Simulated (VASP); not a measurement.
# BN in VASP: single point with PBE+D3(BJ)

Aim: the single point of BN with PBE+D3(BJ).

All numbers are computed with VASP 6.6.1; they aren't measurements. Logs are shortened: lines on timing, memory, paths and dates and some standing lists are left out, and cuts for length are marked.

## Step 1: The cell of the first run

The cell holds a slab with vacuum, 4 atoms: a = 2.508 Å, b = 2.508 Å, c = 17.500 Å, α = 90.00°, β = 90.00°, γ = 120.00°.

## Step 2: Single point, PBE+D3(BJ) (layers slid over each other)

Contents of INCAR:

```
SYSTEM = BN
PREC     = Accurate       ! precision mode
ENCUT    = 520            ! plane-wave cutoff, eV
EDIFF    = 1E-6           ! SCF threshold, eV
ISMEAR   = 0              ! smearing method
SIGMA    = 0.05           ! smearing width, eV
LREAL    = .FALSE.        ! projectors in reciprocal space
LASPH    = .TRUE.         ! aspherical terms in the spheres
NELM     = 120            ! most SCF steps
ALGO     = Normal         ! electronic algorithm
ISIF     = 2              ! what is computed and relaxed
LWAVE    = .FALSE.        ! write WAVECAR
LCHARG   = .TRUE.         ! write CHGCAR
LDIPOL   = .TRUE.       
IDIPOL   = 3            
DIPOL    = 0.5 0.5 0.394
GGA      = PE             ! functional
IVDW     = 12             ! dispersion correction
LELF     = .TRUE.         ! ELF
LVHAR    = .TRUE.       
LVACPOTAV= .TRUE.       
NBANDS   = 16             ! bands
GGA_COMPAT= .FALSE.      
NELMDL   = -8
```

Contents of KPOINTS:

```
regular mesh
0
G
  12 12 1
  0 0 0
```

Contents of POSCAR:

```
BN
1.0
    2.5081782805      0.0000000000      0.0000000000
   -1.2540891402      2.1721461081      0.0000000000
    0.0000000000      0.0000000000     17.5000000000
B N
2 2
Direct
    0.3333333333      0.6666666667      0.2571428571
    0.8333333333      0.1666666667      0.5302857143
    0.6666666667      0.3333333333      0.2571428571
    1.1666666667     -0.1666666667      0.5302857143
```

Potentials or basis: VASP PAW PBE potentials, release 64 (B, N).

Started as:

```sh
cat potpaw_PBE.64/B/POTCAR potpaw_PBE.64/N/POTCAR > POTCAR
mpirun -np 1 vasp_std > vasp.out
```

OUTCAR:

```text
SYSTEM = BN
   PREC = Accurate
   ENCUT = 520
   EDIFF = 1E-6
   ISMEAR = 0
   LREAL = .FALSE.
   LASPH = .TRUE.
   NELM = 120
   ISIF = 2
   GGA = PE
   IVDW = 12
   NELMDL = -8
 IVDW          = 12

 ion  position               nearest neighbor table
   1  0.333  0.667  0.257-   3 1.45   3 1.45   3 1.45
   2  0.833  0.167  0.530-   4 1.45   4 1.45   4 1.45
   3  0.667  0.333  0.257-   1 1.45   1 1.45   1 1.45
   4  0.167  0.833  0.530-   2 1.45   2 1.45   2 1.45

  LATTYP: Found a hexagonal cell.
 ALAT       =     2.5081782805
 C/A-ratio  =     6.9771754807

  Lattice vectors:

 A1 = (   2.5081782805,   0.0000000000,   0.0000000000)
 A2 = (  -1.2540891402,   2.1721461081,   0.0000000000)
 A3 = (   0.0000000000,   0.0000000000,  17.5000000000)

Analysis of symmetry for initial positions (statically):
=====================================================================
 Subroutine PRICEL returns:
 Original cell was already a primitive cell.

 Routine SETGRP: Setting up the symmetry group for a
 hexagonal supercell.

 Subroutine GETGRP returns: Found  4 space group operations
 (whereof  2 operations were pure point group operations)
 out of a pool of 24 trial point group operations.

The static configuration has the point symmetry C_1h.
 The point group associated with its full space group is C_2v.

Analysis of symmetry for dynamics (positions and initial velocities):
=====================================================================
 Subroutine PRICEL returns:
 Original cell was already a primitive cell.

 Routine SETGRP: Setting up the symmetry group for a
 hexagonal supercell.

 Subroutine GETGRP returns: Found  4 space group operations
 (whereof  2 operations were pure point group operations)
 out of a pool of 24 trial point group operations.

The dynamic configuration has the point symmetry C_1h.
 The point group associated with its full space group is C_2v.

 Subroutine INISYM returns: Found  4 space group operations
 (whereof  2 operations are pure point group operations),
 and found     1 'primitive' translations

----------------------------------------------------------------------------------------

                                     Primitive cell

  volume of cell :      95.3423

  direct lattice vectors                    reciprocal lattice vectors
     2.508178281  0.000000000  0.000000000     0.398695742  0.230187094  0.000000000
    -1.254089140  2.172146108  0.000000000     0.000000000  0.460374188  0.000000000
     0.000000000  0.000000000 17.500000000     0.000000000  0.000000000  0.057142857

  length of vectors
     2.508178281  2.508178280 17.500000000     0.460374188  0.460374188  0.057142857

  position of ions in fractional coordinates (direct lattice)
     0.333333333  0.666666667  0.257142857
     0.833333333  0.166666667  0.530285714
     0.666666667  0.333333333  0.257142857
     0.166666667  0.833333333  0.530285714

  ion indices of the primitive-cell ions
   primitive index   ion index
                 1           1
                 2           2
                 3           3
                 4           4

----------------------------------------------------------------------------------------

 KPOINTS: regular mesh

Automatic generation of k-mesh.
 Grid dimensions read from file:
 generate k-points for:   12   12    1

 Generating k-lattice:

  Cartesian coordinates                     Fractional coordinates (reciprocal lattice)
     0.033224645  0.019182258  0.000000000     0.083333333 -0.000000000  0.000000000
     0.000000000  0.038364516  0.000000000     0.000000000  0.083333333  0.000000000
     0.000000000  0.000000000  0.057142857     0.000000000  0.000000000  1.000000000

  Length of vectors
     0.038364516  0.038364516  0.057142857

  Shift w.r.t. Gamma in fractional coordinates (k-lattice)
     0.000000000  0.000000000  0.000000000

 Subroutine IBZKPT returns following result:
 ===========================================

 Found     43 irreducible k-points:

 Following reciprocal coordinates:
            Coordinates               Weight
  0.000000  0.000000  0.000000      1.000000
  0.083333  0.000000  0.000000      4.000000
 -0.083333  0.083333  0.000000      2.000000
  0.166667  0.000000  0.000000      4.000000
 -0.166667  0.166667  0.000000      2.000000
  0.250000  0.000000  0.000000      4.000000
[... 16 lines left out ...]
 -0.083333  0.416667  0.000000      4.000000
 -0.416667  0.333333  0.000000      4.000000
 [... further k-points ...]
   k-points           NKPTS =     43   k-points in BZ     NKDIM =     43   number of bands    NBANDS=     16
   number of dos      NEDOS =    301   number of ions     NIONS =      4
   total plane-waves  NPLWV =  56000
   dimension x,y,z NGX =    20 NGY =   20 NGZ =  140
   dimension x,y,z NGXF=    40 NGYF=   40 NGZF=  280
   ions per type =               2   2
   NGX,Y,Z   is equivalent  to a cutoff of  13.26, 13.26, 13.30 a.u.
   NGXF,Y,Z  is equivalent  to a cutoff of  26.51, 26.51, 26.60 a.u.
 SYSTEM =  BN
   PREC   = accura    normal or accurate (medium, high low for compatibility)
   ISTART =      0    job   : 0-new  1-cont  2-samecut
   ICHARG =      2    charge: 1-file 2-atom 10-const
   ISPIN  =      1    spin polarized calculation?
   LNONCOLLINEAR =      F non collinear calculations
   LSORBIT =      F    spin-orbit coupling
   LASPH  =      T    aspherical Exc in radial PAW
   ENCUT  =  520.0 eV  38.22 Ry    6.18 a.u.   4.66  4.66 32.54*2*pi/ulx,y,z
   NELM   =    120;   NELMIN=  2; NELMDL= -8     # of ELM steps
   EDIFF  = 0.1E-05   stopping-criterion for ELM
   LREAL  =      F    real-space projection
[... 7 lines left out ...]
   TEBEG  =    0.0;   TEEND  =   0.0 temperature during run
   PSTRESS=    0.0 pullay stress
   NELECT =      16.0000    total number of electrons
   NUPDOWN=      -1.0000    fix difference up-down
   EMIN   =  10.00;   EMAX   =-10.00  energy-range for DOS
   EFERMI =   0.00;   METHOD = LEGACY
   ISMEAR =     0;   SIGMA  =   0.05  broadening in eV -4-tet -1-fermi 0-gaus
   EFERMI_NEDOS =   21; number of points for ismear=-14 and -15
   IALGO  =     38    algorithm
   IMIX   =      4    mixing-type and parameters
     AMIX     =   0.40;   BMIX     =  1.00
     AMIX_MAG =   1.60;   BMIX_MAG =  1.00
  volume/ion in A,a.u.               =      23.84       160.85
  Fermi-wavevector in a.u.,A,eV,Ry     =   0.902997  1.706417 11.094240  0.815404
  Thomas-Fermi vector in A             =   2.026269
   LORBIT       =      0    0 simple, 1 ext, 2 COOP (PROOUT), +10 PAW based schemes
   GGA     = PE    functional components
   LHFCALC =     F    Hartree Fock is set to
   AEXX    =    0.0000 exact exchange contribution
   IVDW    =    12    specifies the selected vdW correction
   LEPSILON=     F    determine dielectric tensor
   LRPA    =     F    only Hartree local field effects (RPA)
 non-spin polarized calculation
 Gauss-broadening in eV      SIGMA  =   0.05
  energy-cutoff  :      520.00
  volume of cell :       95.34
 maximum number of plane-waves:      2588
   NGX =  9   NGY =  9   NGZ = 65

 dipolmoment           0.000000      0.000000      0.000073 electrons x Angstroem

 number of electron      15.9999999 magnetization

 dipolmoment           0.000000      0.000000     -0.000000 electrons x Angstroem

 Free energy of the ion-electron system (eV)
  ---------------------------------------------------
  ext. energy  EPLUGINS =         0.00000000
  ---------------------------------------------------
  free energy    TOTEN  =       -35.20264236 eV

  energy without entropy =      -35.20264236  energy(sigma->0) =      -35.20264236

 E-fermi :  -2.4644     XC(G=0):  -4.5120

 val. band max:       -2.7375370589   @ k =   0.3333   0.3333   0.0000
 cond. band min:       1.7088600828   @ k =   0.0000   0.0000   0.0000
 fundamental gap:      4.4463971417
 Fermi energy:        -2.4644177598

 k-point     1 :       0.0000    0.0000    0.0000
  band No.  band energies     occupation
      1     -20.3871      2.00000
      2     -20.3822      2.00000
      3      -8.0268      2.00000
      4      -7.9072      2.00000
      5      -4.0898      2.00000
      6      -4.0898      2.00000
[... 8 lines left out ...]
     15       7.8442      0.00000
     16       8.8058      0.00000

 k-point     2 :       0.0833    0.0000    0.0000
  band No.  band energies     occupation
      1     -20.2539      2.00000
      2     -20.2492      2.00000
      3      -7.8471      2.00000
      4      -7.7293      2.00000
      5      -4.6486      2.00000
      6      -4.6474      2.00000
[... 8 lines left out ...]
     15       7.9743      0.00000
     16       8.7358      0.00000

 k-point     3 :      -0.0833    0.0833    0.0000
  band No.  band energies     occupation
      1     -20.2539      2.00000
      2     -20.2492      2.00000
      3      -7.8471      2.00000
      4      -7.7293      2.00000
      5      -4.6489      2.00000
      6      -4.6471      2.00000
[... 8 lines left out ...]
     15       7.9740      0.00000
     16       8.7356      0.00000

 k-point     4 :       0.1667    0.0000    0.0000
  band No.  band energies     occupation
      1     -19.8617      2.00000
      2     -19.8573      2.00000
      3      -7.3163      2.00000
      4      -7.2039      2.00000
      5      -6.0561      2.00000
      6      -6.0541      2.00000
[... 8 lines left out ...]
     15       8.0298      0.00000
     16       8.5460      0.00000
[... 324 lines left out ...]
 k-point    22 :       0.3333    0.0833    0.0000
  band No.  band energies     occupation
      1     -17.9662      2.00000
      2     -17.9637      2.00000
      3     -10.3433      2.00000
      4     -10.3431      2.00000
      5      -6.9385      2.00000
      6      -6.9381      2.00000
[... 8 lines left out ...]
     15       8.5149      0.00000
     16       9.1453      0.00000

 k-point    23 :      -0.0833    0.4167    0.0000
  band No.  band energies     occupation
      1     -17.9662      2.00000
      2     -17.9637      2.00000
      3     -10.3433      2.00000
      4     -10.3431      2.00000
      5      -6.9386      2.00000
      6      -6.9380      2.00000
[... 8 lines left out ...]
     15       8.5078      0.00000
     16       9.1440      0.00000

 k-point    24 :      -0.4167    0.3333    0.0000
  band No.  band energies     occupation
      1     -17.9663      2.00000
      2     -17.9636      2.00000
      3     -10.3452      2.00000
      4     -10.3412      2.00000
      5      -6.9385      2.00000
      6      -6.9381      2.00000
[... 8 lines left out ...]
     15       8.5059      0.00000
     16       9.1286      0.00000

 [... further k-points ...]

------------------------ aborting loop because EDIFF is reached ----------------------------------------

 Edisp (eV)   -0.34307

 E8    (eV) :    -0.1048

  FORCE on cell =-STRESS in cart. coord.  units (eV):
  Direction    XX          YY          ZZ          XY          YZ          ZX
  --------------------------------------------------------------------------------------
  -------------------------------------------------------------------------------------
  Total       0.06622     0.06687    -0.18510     0.00056     0.00000    -0.00000
  in kB       1.11277     1.12367    -3.11058     0.00945     0.00000    -0.00000
  external pressure =       -0.29 kB  Pullay stress =        0.00 kB

 VOLUME and BASIS-vectors are now :
 -----------------------------------------------------------------------------
  energy-cutoff  :      520.00
  volume of cell :       95.34
      direct lattice vectors                 reciprocal lattice vectors
     2.508178281  0.000000000  0.000000000     0.398695742  0.230187094  0.000000000
    -1.254089140  2.172146108  0.000000000     0.000000000  0.460374188  0.000000000
     0.000000000  0.000000000 17.500000000     0.000000000  0.000000000  0.057142857

 POSITION                                       TOTAL-FORCE (eV/Angst)
 -----------------------------------------------------------------------------------
     -0.00000      1.44810      4.50000        -0.000151      0.000087      0.018251
      1.88113      0.36202      9.28000        -0.000151      0.000087     -0.018251
      1.25409      0.72405      4.50000         0.000151     -0.000087      0.011369
     -0.62704      1.81012      9.28000         0.000151     -0.000087     -0.011369
 -----------------------------------------------------------------------------------
    total drift:                               -0.000003      0.000002     -0.000009

  FREE ENERGIE OF THE ION-ELECTRON SYSTEM (eV)
  ---------------------------------------------------
  free  energy   TOTEN  =       -35.5457123669 eV

  energy  without entropy=      -35.5457123669  energy(sigma->0) =      -35.54571237

 vacuum level on the upper side and lower side of the slab         3.068         3.068
```

Wall time 96 s (1 thread of Intel Xeon 8259CL, shared host); peak memory 0.26 GiB.

What came out:

```
Free energy                : -35.5457 eV
Largest force              : 0.018 eV/Å
Band gap on the k mesh     : 4.45 eV (least direct gap 4.65 eV)
Dispersion energy per atom : -0.086 eV
```

Forces in eV/Å, atoms in the order of the input:
```
B    0.000  0.000  0.018
B    0.000  0.000 -0.018
N    0.000  0.000  0.011
N    0.000  0.000 -0.011
```

Levels at points of the mesh, in eV from the valence-band top:
```
           k point  band 6  band 7  band 8  band 9  band 10  band 11
(0.00, 0.00, 0.00)   -1.35   -1.35   -1.35    4.45     5.20     5.73
(0.50, 0.00, 0.00)   -4.13   -0.91   -0.91    4.78     4.78     9.70
(0.50, 0.50, 0.00)   -4.13   -0.93   -0.88    4.69     4.88     9.62
```

Caveat: the cell differs from its parent crystal (layers slid over each other).
